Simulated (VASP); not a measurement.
Runs of VASP 6.6.1 on BP. The structure is that of space group F-43m (No. 216), or close to it. The cells are those of the table. 

```tsv
cell	gap on the mesh (eV)	pressure (GPa)	largest force (eV/Å)
a = 3.209, b = 3.193 Å, angles 60.2, 60.3, 60.2°, 2 atoms	1.17	-5.3	0.07
a = 3.209, b = 3.229 Å, angles 59.8, 59.6, 59.8°, 2 atoms	1.16	-5.3	(c)
a = 3.209, b = 3.213 Å, angles 60.0°, 2 atoms	1.18	-5.3	0.02
a = 3.209, b = 3.233 Å, angles 59.8, 59.5, 59.8°, 2 atoms	1.15	-5.3	(a)
a = 3.209, b = 3.221 Å, angles 59.9, 59.8, 59.9°, 2 atoms	1.17	-5.3	0.05
a = 3.209, b = 3.217 Å, angles 59.9, 59.8, 59.9°, 2 atoms	1.18	-5.3	0.03
a = 3.209, b = 3.237 Å, angles 59.7, 59.4, 59.7°, 2 atoms	(b)	-5.3	0.12
a = 3.209, b = 3.177 Å, angles 60.3, 60.7, 60.3°, 2 atoms	1.13	-5.2	0.13
```

Alike in all rows: task single point; level LDA; potentials or basis VASP PAW LDA potentials, release 64 (B, P); no spin polarisation; k mesh 10 × 10 × 10; cutoff (eV) 520; smearing gaussian 0.05 eV.

**Question.** Estimate the missing entries.

**Answer.** (a) 0.10; (b) 1.14; (c) 0.08.

A k mesh can miss the band edges.

Timing: 8 timed runs behind this (LDA single point; inputs of 2 atoms) took 9.3 to 12 s of wall time each (median 10 s), on one MPI rank of Intel Xeon 6975P-C (Granite Rapids). Launch command: `mpirun -np 1 vasp_std > vasp.out`. The hosts were shared with other jobs.
